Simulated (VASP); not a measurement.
# CdTe (F-43m) in VASP: elastic constants with PBE

Aim: the elastic constants of CdTe with PBE.

All numbers are computed with VASP 6.6.1; they aren't measurements. Logs are shortened: lines on timing, memory, paths and dates and some standing lists are left out, and cuts for length are marked.

**1. The cell of the first run**

The structure is cubic, space group F-43m (No. 216). The conventional cell has a = 6.462 Å, b = 6.462 Å, c = 6.462 Å, α = 90.00°, β = 90.00°, γ = 90.00°. Within 3.7 Å of Cd (site symmetry -43m) lie 4 Te at 2.80 Å. Te (site symmetry -43m) has 4 Cd at 2.80 Å within 3.7 Å.

**2. Elastic constants, PBE**

Contents of INCAR:

```
SYSTEM = CdTe
ALGO = Normal ; EDIFF = 1E-8
ENCUT = 600 ; GGA = PE
IBRION = 6 ; ISIF = 3
ISMEAR = 0 ; LASPH = .True.
LCHARG = .False. ; LREAL = .False.
LWAVE = .False. ; NELM = 80
NFREE = 2 ; NSW = 1
POTIM = 0.015 ; PREC = Accurate
SIGMA = 0.01
```

Contents of KPOINTS:

```
k-points
0
Gamma
  10 10 10
  0 0 0
```

Contents of POSCAR:

```
CdTe
1.0
    0.0000000000      3.2310218521      3.2310218521
    3.2310218521      0.0000000000      3.2310218521
    3.2310218521      3.2310218521      0.0000000000
Cd Te
1 1
Direct
    0.0000000000      0.0000000000      0.0000000000
    0.7500000000      0.7500000000      0.7500000000
```

Potentials or basis: VASP PAW PBE potentials, release 64 (Cd, Te).

Launch:

```
cat potpaw_PBE.64/Cd/POTCAR potpaw_PBE.64/Te/POTCAR > POTCAR
mpirun -np 1 vasp_std > vasp.out
```

OUTCAR:

```text
SYSTEM = CdTe
   EDIFF = 1E-8
   ENCUT = 600
   GGA = PE
   IBRION = 6
   ISIF = 3
   ISMEAR = 0
   LASPH = .True.
   LREAL = .False.
   NELM = 80
   NFREE = 2
   NSW = 1
   POTIM = 0.015
   PREC = Accurate

 ion  position               nearest neighbor table
   1  0.000  0.000  0.000-   2 2.80   2 2.80   2 2.80   2 2.80
   2  0.750  0.750  0.750-   1 2.80   1 2.80   1 2.80   1 2.80

  LATTYP: Found a face centered cubic cell.
 ALAT       =     6.4620437042

  Lattice vectors:

 A1 = (   0.0000000000,   3.2310218521,   3.2310218521)
 A2 = (   3.2310218521,   0.0000000000,   3.2310218521)
 A3 = (   3.2310218521,   3.2310218521,   0.0000000000)

Analysis of symmetry for initial positions (statically):
=====================================================================
 Subroutine PRICEL returns:
 Original cell was already a primitive cell.

 Routine SETGRP: Setting up the symmetry group for a
 face centered cubic supercell.

 Subroutine GETGRP returns: Found 24 space group operations
 (whereof 24 operations were pure point group operations)
 out of a pool of 48 trial point group operations.

The static configuration has the point symmetry T_d .

Analysis of symmetry for dynamics (positions and initial velocities):
=====================================================================
 Subroutine PRICEL returns:
 Original cell was already a primitive cell.

 Routine SETGRP: Setting up the symmetry group for a
 face centered cubic supercell.

 Subroutine GETGRP returns: Found 24 space group operations
 (whereof 24 operations were pure point group operations)
 out of a pool of 48 trial point group operations.

The dynamic configuration has the point symmetry T_d .

 Subroutine INISYM returns: Found 24 space group operations
 (whereof 24 operations are pure point group operations),
 and found     1 'primitive' translations

----------------------------------------------------------------------------------------

                                     Primitive cell

  volume of cell :      67.4605

  direct lattice vectors                    reciprocal lattice vectors
     0.000000000  3.231021852  3.231021852    -0.154749805  0.154749805  0.154749805
     3.231021852  0.000000000  3.231021852     0.154749805 -0.154749805  0.154749805
     3.231021852  3.231021852  0.000000000     0.154749805  0.154749805 -0.154749805

  length of vectors
     4.569354924  4.569354924  4.569354924     0.268034524  0.268034524  0.268034524

  position of ions in fractional coordinates (direct lattice)
     0.000000000  0.000000000  0.000000000
     0.750000000  0.750000000  0.750000000

  ion indices of the primitive-cell ions
   primitive index   ion index
                 1           1
                 2           2

----------------------------------------------------------------------------------------

 KPOINTS: k-points

Automatic generation of k-mesh.
 Grid dimensions read from file:
 generate k-points for:   10   10   10

 Generating k-lattice:

  Cartesian coordinates                     Fractional coordinates (reciprocal lattice)
    -0.015474980  0.015474980  0.015474980     0.100000000  0.000000000  0.000000000
     0.015474980 -0.015474980  0.015474980     0.000000000  0.100000000  0.000000000
     0.015474980  0.015474980 -0.015474980     0.000000000  0.000000000  0.100000000

  Length of vectors
     0.026803452  0.026803452  0.026803452

  Shift w.r.t. Gamma in fractional coordinates (k-lattice)
     0.000000000  0.000000000  0.000000000

 Subroutine IBZKPT returns following result:
 ===========================================

 Found     47 irreducible k-points:

 Following reciprocal coordinates:
            Coordinates               Weight
  0.000000  0.000000  0.000000      1.000000
  0.100000  0.000000  0.000000      8.000000
  0.200000  0.000000  0.000000      8.000000
  0.300000  0.000000  0.000000      8.000000
[... 59 lines left out ...]
     AMIX_MAG =   1.60;   BMIX_MAG =  1.00
  volume/ion in A,a.u.               =      33.73       227.62
  Fermi-wavevector in a.u.,A,eV,Ry     =   1.053940  1.991657 15.113201  1.110789
  Thomas-Fermi vector in A             =   2.189081
   LORBIT       =      0    0 simple, 1 ext, 2 COOP (PROOUT), +10 PAW based schemes
   GGA     = PE    functional components
   LHFCALC =     F    Hartree Fock is set to
   AEXX    =    0.0000 exact exchange contribution
   IVDW    =     0    specifies the selected vdW correction
   LEPSILON=     F    determine dielectric tensor
   LRPA    =     F    only Hartree local field effects (RPA)
 finite differences with symmetry
 non-spin polarized calculation
 Gauss-broadening in eV      SIGMA  =   0.01
  energy-cutoff  :      600.00
  volume of cell :       67.46
 maximum number of plane-waves:      2272
 NGX is ok and might be reduce to    40
   NGX = 19   NGY = 19   NGZ = 19

--------------------------------------- Ionic step        1  -------------------------------------------

 number of electron      17.9999999 magnetization

 Free energy of the ion-electron system (eV)
  ---------------------------------------------------
  ext. energy  EPLUGINS =         0.00000000
  ---------------------------------------------------
  free energy    TOTEN  =        -4.76503985 eV

  energy without entropy =       -4.76503985  energy(sigma->0) =       -4.76503985

------------------------ aborting loop because EDIFF is reached ----------------------------------------

  FORCE on cell =-STRESS in cart. coord.  units (eV):
  Direction    XX          YY          ZZ          XY          YZ          ZX
  --------------------------------------------------------------------------------------
  -------------------------------------------------------------------------------------
  Total        1.3010384      1.3010384      1.3010384     -0.0000000     -0.0000000      0.0000000
  in kB       30.8994697     30.8994697     30.8994697     -0.0000000     -0.0000000      0.0000000
  external PRESSURE =      30.8994697 kB  Pullay stress =       0.0000000 kB
[... 89 lines left out ...]
  FREE ENERGIE OF THE ION-ELECTRON SYSTEM (eV)
  ---------------------------------------------------
  free  energy   TOTEN  =        -4.7427293280 eV

  energy  without entropy=       -4.7427293280  energy(sigma->0) =       -4.74272933

[... ionic steps 4 to 14 ...]

--------------------------------------- Ionic step       15  -------------------------------------------

 number of electron      18.0000000 magnetization

------------------------ aborting loop because EDIFF is reached ----------------------------------------
[... 67 lines left out ...]
--------------------------------------- Ionic step       17  -------------------------------------------

 number of electron      17.9999999 magnetization

 Free energy of the ion-electron system (eV)
  ---------------------------------------------------
  ext. energy  EPLUGINS =         0.00000000
  ---------------------------------------------------
  free energy    TOTEN  =        -4.76449002 eV

  energy without entropy =       -4.76449002  energy(sigma->0) =       -4.76449002

 E-fermi :   2.5296     XC(G=0):  -8.6237

 val. band max:        2.4381653277   @ k =   0.0000   0.0000   0.0000
 cond. band min:       3.2256107832   @ k =   0.0000   0.0000   0.0000
 fundamental gap:      0.7874454555
 Fermi energy:         2.5296085252

 k-point     1 :       0.0000    0.0000    0.0000
  band No.  band energies     occupation
      1      -8.7976      2.00000
      2      -5.8973      2.00000
      3      -5.8904      2.00000
      4      -5.8838      2.00000
      5      -5.6234      2.00000
      6      -5.6233      2.00000
      7       2.4145      2.00000
      8       2.4268      2.00000
      9       2.4382      2.00000
     10       3.2256      0.00000
     11       7.0134      0.00000
     12       7.0231      0.00000
     13       7.0338      0.00000
[... 354 lines left out ...]
  band No.  band energies     occupation
      1      -8.3694      2.00000
      2      -5.7753      2.00000
      3      -5.7648      2.00000
      4      -5.7040      2.00000
      5      -5.5996      2.00000
      6      -5.3592      2.00000
      7      -1.2722      2.00000
      8       0.6930      2.00000
      9       0.8831      2.00000
     10       5.2760      0.00000
     11       5.7707      0.00000
     12       9.1783      0.00000
     13       9.8879      0.00000

 [... further k-points ...]

------------------------ aborting loop because EDIFF is reached ----------------------------------------

  FORCE on cell =-STRESS in cart. coord.  units (eV):
  Direction    XX          YY          ZZ          XY          YZ          ZX
  --------------------------------------------------------------------------------------
  -------------------------------------------------------------------------------------
  Total        1.3013649      1.3031818      1.3031818      0.0000000     -0.1058213      0.0000000
  in kB       30.9072239     30.9503741     30.9503741      0.0000000     -2.5132397      0.0000000
  external PRESSURE =      30.9359907 kB  Pullay stress =       0.0000000 kB
[... 17 lines left out ...]
  FREE ENERGIE OF THE ION-ELECTRON SYSTEM (eV)
  ---------------------------------------------------
  free  energy   TOTEN  =        -4.7644900173 eV

  energy  without entropy=       -4.7644900173  energy(sigma->0) =       -4.76449002

 INTERNAL STRAIN TENSORS FROM STRAINED CELLS
 ============================================

 INTERNAL STRAIN TENSOR FOR ION    1 for displacements in x,y,z  (eV/Angst):
          X           Y           Z          XY          YZ          ZX
  --------------------------------------------------------------------------------
  x    -0.00000     0.00000    -0.00000     0.00000    -7.06348     0.00000
  y    -0.00000    -0.00000    -0.00000     0.00000     0.00000    -7.06348
  z    -0.00000     0.00000     0.00000    -7.06364    -0.00000     0.00000

 INTERNAL STRAIN TENSORS FROM DISPLACED ATOMS
 ============================================

 INTERNAL STRAIN TENSOR FOR ION    1 for displacements in x,y,z  (eV/Angst):
          X           Y           Z          XY          YZ          ZX
  --------------------------------------------------------------------------------
  x    -0.00000    -0.00000    -0.00000     0.00000    -7.05178     0.00000
  y     0.00000     0.00000     0.00000     0.00000     0.00000    -7.05178
  z    -0.00000    -0.00000    -0.00000    -7.05178     0.00000     0.00000

 INTERNAL STRAIN TENSOR FOR ION    2 for displacements in x,y,z  (eV/Angst):
          X           Y           Z          XY          YZ          ZX
  --------------------------------------------------------------------------------
  x     0.00000     0.00000     0.00000     0.00000     7.07356     0.00000
  y    -0.00000    -0.00000    -0.00000     0.00000     0.00000     7.07356
  z     0.00000     0.00000     0.00000     7.07356     0.00000     0.00000

 Eigenvectors and eigenvalues of the dynamical matrix
 ----------------------------------------------------

   1 f  =    4.469038 THz    28.079796 2PiTHz  149.071074 cm-1    18.482449 meV
             X         Y         Z           dx          dy          dz
      0.000000  0.000000  0.000000     0.000000    0.729066    0.000000
      4.846533  4.846533  4.846533     0.000000   -0.684443    0.000000
[... 21 lines left out ...]
   6 f/i=    0.000468 THz     0.002939 2PiTHz    0.015601 cm-1     0.001934 meV
             X         Y         Z           dx          dy          dz
      0.000000  0.000000  0.000000    -0.523330    0.427920    0.107109
      4.846533  4.846533  4.846533    -0.557449    0.455819    0.114092

--------------------------------------------------------------------------------------------------------

 ELASTIC MODULI CONTR FROM IONIC RELAXATION (kBar)
 Direction    XX          YY          ZZ          XY          YZ          ZX
 --------------------------------------------------------------------------------
 XX          -0.0000     -0.0000     -0.0000     -0.0000     -0.0000      0.0000
 YY          -0.0000     -0.0000     -0.0000     -0.0000     -0.0000      0.0000
 ZZ          -0.0000     -0.0000     -0.0000     -0.0000     -0.0000      0.0000
 XY          -0.0000     -0.0000     -0.0000   -242.5705      0.0000      0.0000
 YZ          -0.0000     -0.0000     -0.0000      0.0000   -242.5705      0.0000
 ZX           0.0000      0.0000      0.0000      0.0000      0.0000   -242.5705
 --------------------------------------------------------------------------------

 TOTAL ELASTIC MODULI (kBar)
 Direction    XX          YY          ZZ          XY          YZ          ZX
 --------------------------------------------------------------------------------
 XX         555.1641    415.3707    415.3707     -0.0000     -0.0000      0.0000
 YY         415.3707    555.1641    415.3707     -0.0000     -0.0000     -0.0000
 ZZ         415.3707    415.3707    555.1641     -0.0000      0.0000      0.0000
 XY          -0.0000     -0.0000     -0.0000    177.3270      0.0000      0.0000
 YZ          -0.0000     -0.0000      0.0000      0.0000    177.3270      0.0000
 ZX           0.0000     -0.0000      0.0000      0.0000      0.0000    177.3270
 --------------------------------------------------------------------------------
```

Run time: 26 min. Hardware: 1 thread of AMD EPYC 9R45 (Zen 5), shared host; peak memory 0.62 GiB.

What came out:

```yaml
Elastic_constants_C11_C12_C44: 59, 45, 18 GPa
Voigt_bulk_modulus: 49 GPa
Highest_phonon_frequency_at_Γ_LO-TO_splitting_left_out: 149 cm⁻¹
```

Phonon frequencies in cm⁻¹ (negative: imaginary):
| q point | frequencies |
| --- | --- |
| (0.000, 0.000, 0.000) | 0 0 0 149 149 149 |

Elastic tensor in Voigt notation (GPa, in the Cartesian axes of the cell as first typed):
```
59 45 45  0  0  0
45 59 45  0  0  0
45 45 59  0  0  0
 0  0  0 18  0  0
 0  0  0  0 18  0
 0  0  0  0  0 18
```

Clamped-ion elastic tensor (GPa):
```
59 45 45  0  0  0
45 59 45  0  0  0
45 45 59  0  0  0
 0  0  0 42  0  0
 0  0  0  0 42  0
 0  0  0  0  0 42
```

Note on the elastic constants: the cell is under a pressure of 3.1 GPa, the mean of the first three numbers on OUTCAR's first "in kB" line. By the convention of its IBRION = 6 tables, VASP leaves the pressure out of the nine constants of the upper-left block (C11, C12, …, C33). The slopes of stress against strain, which give the moduli and decide stability, include it. So 3.1 GPa was added to those nine, and the others, such as C44, are unchanged. That makes C11 59 GPa in place of 56, and the Voigt bulk modulus 49 GPa in place of 46. The table in the OUTCAR excerpt is as VASP printed it.

Caveat: the cell is under stress, which shifts elastic constants; spin-orbit coupling is left out, which moves the levels of the heavy elements.
